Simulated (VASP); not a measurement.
# WSe2 (1T sheet): single point with PBE

WSe2 (1T sheet), a slab with vacuum:

```
CELL_PARAMETERS angstrom
3.29113 0.00000 0.00000
-1.64556 2.85020 0.00000
0.00000 0.00000 29.89257
ATOMIC_POSITIONS crystal
W 0.33333 0.66667 0.30108
Se 0.66667 0.33333 0.35874
Se 0.00000 0.00000 0.24342
```

* Program: VASP 6.6.1
* Task: single point
* Functional: PBE
* Potentials or basis: VASP PAW PBE potentials, release 64 (W_sv, Se)
* Cutoff: 520 eV
* k mesh: 12 × 12 × 1
* Occupations: gaussian, width 0.1 eV
* Spin: no spin polarisation

The largest force is 0.038 eV/Å. The band gap on the k mesh is zero (band 13 reaches -1.52 eV, above the bottom of band 14 at -1.90 eV).

Forces in eV/Å, atoms in the order of the input:
```
W    0.000  0.000  0.000
Se   0.000  0.000  0.038
Se   0.000  0.000 -0.038
```

Levels at points of the mesh, in eV from the Fermi level:
```tsv
k point	band 9	band 10	band 11	band 12	band 13	band 14	band 15	band 16	band 17	band 18
(0.00, 0.00, 0.00)	-3.32	-3.30	-1.29	-0.67	-0.67	0.22	0.22	3.39	3.39	3.55
(0.50, 0.00, 0.00)	-4.87	-3.66	-3.10	-2.29	-1.46	1.48	1.91	3.45	3.47	4.18
```

It took 82 s on 1 thread of Intel(R) Xeon(R) Platinum 8488C (Sapphire Rapids), on a shared host, peak memory 0.4 GiB.

Caveat: spin-orbit coupling is left out, which moves the levels of the heavy elements.
